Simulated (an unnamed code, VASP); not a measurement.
# SiC in VASP and in the unnamed code

```
C Si
1.0
     0.00000    1.87830    1.87830
     1.87830    0.00000    1.87830
     1.87830    1.87830    0.00000
C Si
1 1
Direct
  0.00000 0.00000 0.00000
  0.50000 0.50000 0.50000
```

Alike in both runs: task single point; functional LDA; k mesh 20 × 20 × 20; occupations fermi-dirac, width 0.15 eV; no spin polarisation.

|  | VASP | unnamed code |
| --- | --- | --- |
| version | VASP 6.6.1 | unnamed code |
| potentials or method | VASP PAW LDA potentials, release 64 (C, Si) | scalar-relativistic, plane waves, PAW |
| plane-wave cutoff (eV) | 520 | 420 |
| valence electrons in the cell | 8 | 8 |

VASP gave:

- gap on the k mesh at the Fermi level (eV): 0.72
- least direct gap on the mesh (eV): 5.97

Task: What did the unnamed code give for the same quantities?

Result: gap on the k mesh at the Fermi level (eV): 0.72; least direct gap on the mesh (eV): 5.96.

LDA's correlation is that of Perdew and Zunger in VASP and of Perdew and Wang (1992) in the unnamed code.

How long it took:

- unnamed code: 4.5 s of wall time on 1 thread of an Intel Xeon at 2.5 GHz (Skylake/Cascade Lake), started by `dft run input.yaml --threads 1 --pin off --max-ram 2560MiB --backend cpu --events-out ev --progress --plain --runs-dir out`.

Each run was timed once on a host shared with other jobs, which can slow it. A run may also have computed things that aren't shown. The unnamed code was a development build. These times show the scale of the cost.
